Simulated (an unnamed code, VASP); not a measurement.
## Ga2H: VASP beside the unnamed code

```
CELL_PARAMETERS angstrom
2.43905 -1.40975 0.09712
2.43905 1.40975 0.09712
-0.24879 0.00000 6.26556
ATOMIC_POSITIONS crystal
Ga 0.50012 0.50012 0.71903
Ga 0.49988 0.49988 0.28097
H 0.50000 0.50000 0.00000
```

Alike in both runs: functional PBE; k mesh 16 × 16 × 8; occupations gaussian, width 0.1 eV; no spin polarisation.

The unnamed code relaxed the structure, and its values are those at the end. VASP's run is a single point on that final structure, the one shown.

```csv
,VASP,unnamed code
version,VASP 6.6.1,unnamed code
potentials or method,"VASP PAW PBE potentials, release 64 (Ga_d, H), cutoff 520 eV","scalar-relativistic, plane waves, PAW"
valence electrons in the cell,27,27
```

```csv
,VASP,unnamed code,unnamed code less VASP
gap on the k mesh at the Fermi level (eV),none,none,-
pressure (GPa),0.0,0.0,-0.02
```

A gap of «none» marks a metal or a gap that the smearing closes. With one functional, cell and mesh, what is left measures potentials, basis and numerics.

Cost of the runs:

- unnamed code: 123 s of wall time on 1 thread (processor not recorded), started by `dft run input.yaml --threads 1 --pin off --max-ram 1331MiB --backend cpu --events-out ev --progress --plain --runs-dir out`.

Each time is that of a single run on a shared host, so it is rough. The unnamed code's time covers its whole relaxation, of 6 steps. The unnamed code was a development build.
